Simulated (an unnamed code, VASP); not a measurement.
**Two plane-wave programs on BaZn3**

```xyz
4
Lattice="4.7859 0.0000 0.0000 0.0000 4.7859 0.0000 0.0000 0.0000 4.7859" Properties=species:S:1:pos:R:3 pbc="T T T"
Ba    0.0000    0.0000    0.0000
Zn    0.0000    2.3930    2.3930
Zn    2.3930    0.0000    2.3930
Zn    2.3930    2.3930    0.0000
```

Alike in both runs: task relaxation of cell and atoms; functional PBE; k mesh 10 × 10 × 10; occupations gaussian, width 0.1 eV; no spin polarisation.

|  | VASP | unnamed code |
| --- | --- | --- |
| version | VASP 6.6.1 | unnamed code |
| potentials or method | VASP PAW PBE potentials, release 64 (Ba_sv, Zn) | scalar-relativistic, plane waves, PAW |
| plane-wave cutoff (eV) | 600 | 420 |
| valence electrons in the cell | 46 | 46 |

|  | VASP | unnamed code | unnamed code less VASP |
| --- | --- | --- | --- |
| gap on the k mesh at the Fermi level, each at its own relaxed structure (eV) | none | none | - |
| relaxed volume (Å³/atom) | 27.41 | 27.20 | -0.210 |
| relaxed length of the cell vector where the two differ most in proportion (Å) | 4.786 | 4.774 | -0.0122 |

A gap of «none» marks a metal or a gap that the smearing closes.

Spin-orbit coupling is off throughout. Noted on VASP's run: the relaxation stopped at its first step, so nothing moved.

Time and hardware:

- unnamed code: 46 s of wall time on 1 thread of an Arm Neoverse V1, started by `dft run input.yaml --threads 1 --pin off --max-ram 2560MiB --backend cpu --events-out ev --progress --plain --runs-dir out`.

Each time is that of a single run on a shared host, so it is rough. The unnamed code's time covers its whole relaxation, of 4 steps. The unnamed code was a development build. These times show the scale of the cost.
